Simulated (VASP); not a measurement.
# As: single point with r2SCAN

System: As, a slab with vacuum.

```
CELL_PARAMETERS angstrom
3.43191 0.00000 0.00000
-1.71595 2.97212 0.00000
0.00000 0.00000 26.41564
ATOMIC_POSITIONS crystal
As 0.33333 0.66667 0.31991
As 0.66667 0.33333 0.37316
```

This cell differs from its parent crystal: strain -4.0%.

```yaml
Program: VASP 6.6.1
Task: single point
Functional: r2SCAN
Potentials_or_basis: VASP PAW PBE potentials, release 64 (As)
Cutoff: 520 eV
k_mesh: 12 × 12 × 1
Occupations: gaussian, width 0.01 eV
Spin: no spin polarisation
```

```json
{
 "Largest force": "0.073 eV/Å",
 "Band gap on the k mesh": "1.52 eV (least direct gap 2.81 eV)"
}
```

Forces in eV/Å, atoms in the order of the input:
```
As   0.000  0.000 -0.073
As   0.000  0.000  0.073
```

Levels at points of the mesh, in eV from the valence-band top:
| k point | band 3 | band 4 | band 5 | band 6 | band 7 | band 8 |
| --- | --- | --- | --- | --- | --- | --- |
| (0.00, 0.00, 0.00) | -1.39 | 0.00 | 0.00 | 2.98 | 3.83 | 3.83 |
| (0.50, 0.00, 0.00) | -4.24 | -2.33 | -2.29 | 2.09 | 2.86 | 4.78 |

Run time: 3.9 min on 1 thread of Intel(R) Xeon(R) 6975P-C (Granite Rapids), with other jobs on the host, peak memory 0.4 GiB.

Caveat: the cell differs from its parent crystal (strain -4.0%); the PAW data sets were made with another functional, which shifts forces and pressure a little.
